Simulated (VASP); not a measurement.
# MgGa15N15 (a cell with a defect) in VASP: single point with PBE

Aim: the single point of MgGa15N15 (a cell with a defect) with PBE.

Everything below comes from runs of VASP 6.6.1. Logs are shortened: lines on timing, memory, paths and dates and some standing lists are left out, and cuts for length are marked.

## Step 1: The cell of the first run

The cell holds a defect, 31 atoms: a = 6.437 Å, b = 6.437 Å, c = 10.487 Å, α = 90.00°, β = 90.00°, γ = 120.00°.

## Step 2: Single point, PBE

INCAR reads:

```
SYSTEM = MgGa15N15
PREC     = Accurate       ! precision mode
ENCUT    = 520            ! plane-wave cutoff, eV
EDIFF    = 1E-6           ! SCF threshold, eV
ISMEAR   = -1             ! smearing method
SIGMA    = 0.01           ! smearing width, eV
LREAL    = Auto         
LASPH    = .True.         ! aspherical terms in the spheres
NELM     = 120            ! most SCF steps
ALGO     = Normal         ! electronic algorithm
ISIF     = 2              ! what is computed and relaxed
LWAVE    = .False.        ! write WAVECAR
LCHARG   = .False.        ! write CHGCAR
GGA      = PE             ! functional
NBANDS   = 157            ! bands
GGA_COMPAT= .False.
```

KPOINTS reads:

```
regular mesh
0
Gamma
  1 1 1
  0 0 0
```

POSCAR reads:

```
MgGa15N15
1.0
    6.4372426900      0.0000000000      0.0000000000
   -3.2186213500      5.5748157000      0.0000000000
    0.0000000000      0.0000000000     10.4870679900
Ga N Mg
15 15 1
Direct
    0.3299453529      0.1649424842      0.2523749621
    0.1644772915      0.3287725852      0.4962457557
    0.3313518248      0.1656421735      0.7522451637
    0.1672925494      0.3344051520      1.0014390670
    0.3334351543      0.6666848556      0.2508020189
    0.1644837825      0.8356450973      0.4962417012
    0.3334368781      0.6666876896      0.7513435297
    0.1672984631      0.8328379256      1.0014409265
    0.8351833279      0.1649414597      0.2523737811
    0.8344812523      0.1656351612      0.7522468589
    0.6667679164      0.3333609767      1.0042772129
    0.8351852312      0.6701826787      0.2523737176
    0.6713487648      0.8356398253      0.4962413235
    0.8344895051      0.6687896751      0.7522471143
    0.6657161744      0.8328343745      1.0014430488
    0.1667845415      0.3333856871      0.1862591006
    0.3346329131      0.1672917591      0.9374545257
    0.1673342484      0.3344847414      0.6869697889
    0.3334359012      0.6666845419      0.4376257004
    0.1667888819      0.8333373180      0.1862597433
    0.3334339955      0.6666891448      0.9367426269
    0.1673375864      0.8327925152      0.6869655018
    0.8384495379      0.1616686764      0.4368759311
    0.6667679977      0.3333556392      0.1905524829
    0.8328328029      0.1672893895      0.9374574825
    0.3234077556      0.1616747410      0.4368741646
    0.8384550738      0.6767152477      0.4368740480
    0.6667324694      0.8333360900      0.1862608739
    0.8328414415      0.6655035525      0.9374579712
    0.6656422758      0.8327833807      0.6869671766
    0.6667705312      0.3333534084      0.4858819480
```

Potentials or basis: VASP PAW PBE potentials, release 64 (Ga_d, N, Mg).

On the command line:

```console
$ cat potpaw_PBE.64/Ga_d/POTCAR potpaw_PBE.64/N/POTCAR potpaw_PBE.64/Mg/POTCAR > POTCAR
$ mpirun -np 1 vasp_gam > vasp.out
```

OUTCAR:

```text
SYSTEM = MgGa15N15
   PREC = Accurate
   ENCUT = 520
   EDIFF = 1E-6
   ISMEAR = -1
   LREAL = Auto
   LASPH = .True.
   NELM = 120
   ISIF = 2
   GGA = PE

 ion  position               nearest neighbor table
   1  0.330  0.165  0.252-  26 1.94  16 1.97  20 1.97  24 1.99  31 3.09
   2  0.164  0.329  0.496-  23 1.92  26 1.92  19 1.98  18 2.00  31 3.22  31 3.22
   3  0.331  0.166  0.752-  17 1.94  22 1.98  18 1.98
   4  0.167  0.334  0.001-  16 1.94  21 1.97  17 1.98  25 1.98
   5  0.333  0.667  0.251-  19 1.96  28 1.98  20 1.98  16 1.98
   6  0.164  0.836  0.496-  27 1.92  26 1.92  19 1.98  22 2.00  31 3.22  31 3.22
   7  0.333  0.667  0.751-  21 1.94  18 1.97  22 1.97  30 1.97
   8  0.167  0.833  0.001-  20 1.94  21 1.97  17 1.98  29 1.98
   9  0.835  0.165  0.252-  23 1.94  16 1.97  28 1.97  24 1.99  31 3.09
  10  0.834  0.166  0.752-  25 1.94  18 1.98  30 1.98
  11  0.667  0.333  0.004-  24 1.95  25 1.98  17 1.98  29 1.98
  12  0.835  0.670  0.252-  27 1.94  20 1.97  28 1.97  24 1.99  31 3.09
  13  0.671  0.836  0.496-  23 1.92  27 1.92  19 1.98  30 2.00  31 3.22  31 3.22
  14  0.834  0.669  0.752-  29 1.94  30 1.98  22 1.98
  15  0.666  0.833  0.001-  28 1.94  21 1.97  25 1.98  29 1.98
  16  0.167  0.333  0.186-   4 1.94   9 1.97   1 1.97   5 1.98
  17  0.335  0.167  0.937-   3 1.94  11 1.98   4 1.98   8 1.98
  18  0.167  0.334  0.687-   7 1.97  10 1.98   3 1.98   2 2.00
  19  0.333  0.667  0.438-   5 1.96  13 1.98   6 1.98   2 1.98
  20  0.167  0.833  0.186-   8 1.94  12 1.97   1 1.97   5 1.98
[... 8 lines left out ...]
  29  0.833  0.666  0.937-  14 1.94  11 1.98   8 1.98  15 1.98
  30  0.666  0.833  0.687-   7 1.97  14 1.98  10 1.98  13 2.00
  31  0.667  0.333  0.486-  27 1.98  26 1.98  23 1.98   1 3.09   9 3.09  12 3.09  13 3.22   2 3.22
                             6 3.22   6 3.22  13 3.22   2 3.22

  LATTYP: Found a hexagonal cell.
 ALAT       =     6.4372426900
 C/A-ratio  =     1.6291242221

  Lattice vectors:

 A1 = (   6.4372426900,   0.0000000000,   0.0000000000)
 A2 = (  -3.2186213500,   5.5748157000,   0.0000000000)
 A3 = (   0.0000000000,   0.0000000000,  10.4870679900)

Analysis of symmetry for initial positions (statically):
=====================================================================
 Subroutine PRICEL returns:
 Original cell was already a primitive cell.

 Routine SETGRP: Setting up the symmetry group for a
 hexagonal supercell.

 Subroutine GETGRP returns: Found  1 space group operations
 (whereof  1 operations were pure point group operations)
 out of a pool of 24 trial point group operations.

The static configuration has the point symmetry C_1 .

Analysis of symmetry for dynamics (positions and initial velocities):
=====================================================================
 Subroutine PRICEL returns:
 Original cell was already a primitive cell.

 Routine SETGRP: Setting up the symmetry group for a
 hexagonal supercell.

 Subroutine GETGRP returns: Found  1 space group operations
 (whereof  1 operations were pure point group operations)
 out of a pool of 24 trial point group operations.

The dynamic configuration has the point symmetry C_1 .

 Subroutine INISYM returns: Found  1 space group operations
 (whereof  1 operations are pure point group operations),
 and found     1 'primitive' translations

----------------------------------------------------------------------------------------

                                     Primitive cell

  volume of cell :     376.3436

  direct lattice vectors                    reciprocal lattice vectors
     6.437242690  0.000000000  0.000000000     0.155346015  0.089689064  0.000000000
    -3.218621350  5.574815700  0.000000000     0.000000000  0.179378127  0.000000000
     0.000000000  0.000000000 10.487067990     0.000000000  0.000000000  0.095355537

  length of vectors
     6.437242690  6.437242693 10.487067990     0.179378127  0.179378127  0.095355537

  position of ions in fractional coordinates (direct lattice)
     0.329945353  0.164942484  0.252374962
     0.164477291  0.328772585  0.496245756
     0.331351825  0.165642173  0.752245164
     0.167292549  0.334405152  0.001439067
     0.333435154  0.666684856  0.250802019
     0.164483782  0.835645097  0.496241701
[... 23 lines left out ...]
     0.665642276  0.832783381  0.686967177
     0.666770531  0.333353408  0.485881948

  ion indices of the primitive-cell ions
   primitive index   ion index
                 1           1
                 2           2
                 3           3
                 4           4
                 5           5
                 6           6
[... 23 lines left out ...]
                30          30
                31          31

----------------------------------------------------------------------------------------

 KPOINTS: regular mesh

Automatic generation of k-mesh.
 Grid dimensions read from file:
 generate k-points for:    1    1    1

 Generating k-lattice:

  Cartesian coordinates                     Fractional coordinates (reciprocal lattice)
     0.155346015  0.089689064  0.000000000     1.000000000 -0.000000000  0.000000000
     0.000000000  0.179378127  0.000000000     0.000000000  1.000000000  0.000000000
     0.000000000  0.000000000  0.095355537     0.000000000  0.000000000  1.000000000

  Length of vectors
     0.179378127  0.179378127  0.095355537

  Shift w.r.t. Gamma in fractional coordinates (k-lattice)
     0.000000000  0.000000000  0.000000000

 Subroutine IBZKPT returns following result:
 ===========================================

 Found      1 irreducible k-points:

 Following reciprocal coordinates:
            Coordinates               Weight
  0.000000  0.000000  0.000000      1.000000
   k-points           NKPTS =      1   k-points in BZ     NKDIM =      1   number of bands    NBANDS=    157
   number of dos      NEDOS =    301   number of ions     NIONS =     31
   total plane-waves  NPLWV = 184320
   dimension x,y,z NGX =    48 NGY =   48 NGZ =   80
   dimension x,y,z NGXF=    96 NGYF=   96 NGZF=  160
   ions per type =              15  15   1
   NGX,Y,Z   is equivalent  to a cutoff of  12.40, 12.40, 12.68 a.u.
   NGXF,Y,Z  is equivalent  to a cutoff of  24.79, 24.79, 25.36 a.u.
 SYSTEM =  MgGa15N15
   PREC   = accura    normal or accurate (medium, high low for compatibility)
   ISTART =      0    job   : 0-new  1-cont  2-samecut
   ICHARG =      2    charge: 1-file 2-atom 10-const
   ISPIN  =      1    spin polarized calculation?
   LNONCOLLINEAR =      F non collinear calculations
   LSORBIT =      F    spin-orbit coupling
   LASPH  =      T    aspherical Exc in radial PAW
   ENCUT  =  520.0 eV  38.22 Ry    6.18 a.u.  11.97 11.97 19.50*2*pi/ulx,y,z
   NELM   =    120;   NELMIN=  2; NELMDL= -5     # of ELM steps
   EDIFF  = 0.1E-05   stopping-criterion for ELM
   LREAL  =      T    real-space projection
   EDIFFG = 0.1E-04   stopping-criterion for IOM
   NSW    =      0    number of steps for IOM
   IBRION =     -1    ionic relax: 0-MD 1-quasi-New 2-CG
   NFREE  =      0    steps in history (QN), initial steepest desc. (CG)
   ISIF   =      2    stress and relaxation
   ISYM   =      2    0-nonsym 1-usesym 2-fastsym
   POTIM  = 0.5000    time-step for ionic-motion
   TEBEG  =    0.0;   TEEND  =   0.0 temperature during run
   PSTRESS=    0.0 pullay stress
   NELECT =     272.0000    total number of electrons
   NUPDOWN=      -1.0000    fix difference up-down
   EMIN   =  10.00;   EMAX   =-10.00  energy-range for DOS
   EFERMI =   0.00;   METHOD = LEGACY
   ISMEAR =    -1;   SIGMA  =   0.01  broadening in eV -4-tet -1-fermi 0-gaus
   EFERMI_NEDOS =   21; number of points for ismear=-14 and -15
   IALGO  =     38    algorithm
   IMIX   =      4    mixing-type and parameters
     AMIX     =   0.40;   BMIX     =  1.00
     AMIX_MAG =   1.60;   BMIX_MAG =  1.00
  volume/ion in A,a.u.               =      12.14        81.93
  Fermi-wavevector in a.u.,A,eV,Ry     =   1.469162  2.776313 29.367312  2.158437
  Thomas-Fermi vector in A             =   2.584572
   LORBIT       =      0    0 simple, 1 ext, 2 COOP (PROOUT), +10 PAW based schemes
   GGA     = PE    functional components
   LHFCALC =     F    Hartree Fock is set to
   AEXX    =    0.0000 exact exchange contribution
   IVDW    =     0    specifies the selected vdW correction
   LEPSILON=     F    determine dielectric tensor
   LRPA    =     F    only Hartree local field effects (RPA)
 non-spin polarized calculation
  energy-cutoff  :      520.00
  volume of cell :      376.34
 maximum number of plane-waves:      5057
 NGX is ok and might be reduce to    48
   NGX = 23   NGY = 23   NGZ = 39

 number of electron     271.9999972 magnetization

 Free energy of the ion-electron system (eV)
  ---------------------------------------------------
  ext. energy  EPLUGINS =         0.00000000
  ---------------------------------------------------
  free energy    TOTEN  =      -173.78376101 eV

  energy without entropy =     -173.78376101  energy(sigma->0) =     -173.78376101

 E-fermi :   5.4217     XC(G=0): -11.2547

 val. band max:        5.1667173790   @ k =   0.0000   0.0000   0.0000
 cond. band min:       7.1153157977   @ k =   0.0000   0.0000   0.0000
 fundamental gap:      1.9485984187
 Fermi energy:         5.4217375011

 k-point     1 :       0.0000    0.0000    0.0000
  band No.  band energies     occupation
      1     -10.8029      2.00000
      2     -10.4340      2.00000
      3     -10.2969      2.00000
      4     -10.2968      2.00000
      5     -10.2353      2.00000
      6     -10.1459      2.00000
[... 140 lines left out ...]
    147       9.4230      0.00000
    148       9.6673      0.00000
 [bands above 148 left out]

------------------------ aborting loop because EDIFF is reached ----------------------------------------

  FORCE on cell =-STRESS in cart. coord.  units (eV):
  Direction    XX          YY          ZZ          XY          YZ          ZX
  --------------------------------------------------------------------------------------
  -------------------------------------------------------------------------------------
  Total       10.5643970     10.5632799     -6.2203529     -0.0004134      0.0001782     -0.0004895
  in kB       44.9749631     44.9702075    -26.4814112     -0.0017600      0.0007586     -0.0020839
  external PRESSURE =      21.1545864 kB  Pullay stress =       0.0000000 kB

 VOLUME and BASIS-vectors are now :
 -----------------------------------------------------------------------------
  energy-cutoff  :      520.00
  volume of cell :      376.34
      direct lattice vectors                 reciprocal lattice vectors
     6.437242690  0.000000000  0.000000000     0.155346015  0.089689064  0.000000000
    -3.218621350  5.574815700  0.000000000     0.000000000  0.179378127  0.000000000
     0.000000000  0.000000000 10.487067990     0.000000000  0.000000000  0.095355537

 POSITION                                       TOTAL-FORCE (eV/Angst)
 -----------------------------------------------------------------------------------
      1.59305      0.91952      2.64667         0.001566      0.000862      0.007160
      0.00059      1.83285      5.20416         0.000131     -0.008955     -0.013767
      1.59985      0.92342      7.88885         0.004775      0.003329      0.000718
      0.00058      1.86425      0.01509        -0.000176      0.000577      0.003560
      0.00060      3.71665      2.63018        -0.000230      0.000117     -0.002316
     -1.63080      4.65857      5.20412        -0.007952      0.004631     -0.013648
[... 23 lines left out ...]
      1.60449      4.64261      7.20427        -0.010812     -0.005981      0.000671
      3.21923      1.85838      5.09548         0.000252     -0.000106      0.003568
 -----------------------------------------------------------------------------------
    total drift:                               -0.000783      0.000590     -0.002709

  FREE ENERGIE OF THE ION-ELECTRON SYSTEM (eV)
  ---------------------------------------------------
  free  energy   TOTEN  =      -173.7837610112 eV

  energy  without entropy=     -173.7837610112  energy(sigma->0) =     -173.78376101
```

Run time: 3.2 min. Hardware: 1 thread of Intel Xeon (Emerald Rapids), shared host; peak memory 0.43 GiB.

Results:

```
Free energy            : -173.7838 eV
Pressure               : 2.1 GPa
Largest force          : 0.017 eV/Å
Band gap on the k mesh : 1.95 eV
```

Forces on the atoms (eV/Å):
```
Ga   0.002  0.001  0.007
Ga   0.000 -0.009 -0.014
Ga   0.005  0.003  0.001
Ga   0.000  0.001  0.004
Ga   0.000  0.000 -0.002
Ga  -0.008  0.005 -0.014
Ga   0.001  0.001  0.000
Ga   0.000 -0.001  0.003
Ga  -0.002  0.001  0.008
Ga  -0.005  0.003  0.001
Ga   0.000  0.000  0.003
Ga   0.000 -0.003  0.007
Ga   0.009  0.005 -0.013
Ga   0.000 -0.006  0.001
Ga  -0.001 -0.001  0.003
N    0.000 -0.001 -0.004
N    0.001  0.001 -0.005
N    0.000  0.012  0.001
N    0.000  0.000  0.008
N   -0.001  0.001 -0.004
N    0.000  0.000 -0.003
N    0.010 -0.006  0.001
N    0.003 -0.001  0.008
N    0.000  0.000 -0.002
N   -0.001  0.001 -0.005
N   -0.003 -0.002  0.009
N    0.000  0.003  0.008
N    0.001  0.001 -0.004
N    0.000 -0.002 -0.005
N   -0.011 -0.006  0.001
Mg   0.000  0.000  0.004
```

Caveat: the k points lie up to 1.13 Å⁻¹ apart, too coarse for converged energies, forces and pressures.
